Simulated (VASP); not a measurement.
CsI:

```xyz
2
Lattice="0.0000 3.8932 3.8932 3.8932 0.0000 3.8932 3.8932 3.8932 0.0000" Properties=species:S:1:pos:R:3 pbc="T T T"
Cs    0.0000    0.0000    0.0000
I     3.8932    3.8932    3.8932
```

Program: VASP 6.6.1. Alike in all runs: task single point; no spin polarisation; cell as given; k mesh 4 × 4 × 4; smearing gaussian 0.01 eV.

Order these runs on this cell by their band gap on the k mesh, lowest first.
A. level PBE-based screened hybrid with 15 % exact exchange; potentials or basis VASP PAW PBE potentials, release 64 (Cs_sv, I); cutoff (eV) 400; grid for exact exchange (PRECFOCK) Normal; share of exact exchange 0.15; screening parameter 0.2078 1/Å
B. level PBE; potentials or basis VASP PAW PBE potentials, release 64 (Cs_sv, I); cutoff (eV) 500
C. level LDA; potentials or basis VASP PAW LDA potentials, release 64 (Cs_sv, I); cutoff (eV) 500

C (3.56 eV), B (3.91 eV), A (4.49 eV).

Caveats: the structure was generated, so it needn't be the stable form of CsI; spin-orbit coupling is left out, which moves the levels of the heavy elements.

Timing: 3 timed runs behind this (inputs of 2 atoms) took 11 s to 5.8 min of wall time each, on one MPI rank of AMD EPYC 7R13 (Zen 3). Of these: LDA single point, 11 s; PBE single point, 14 s. Launch command: `mpirun -np 1 vasp_std > vasp.out`. Each time covers all that its run computed. The hosts were shared, so the times are rough.
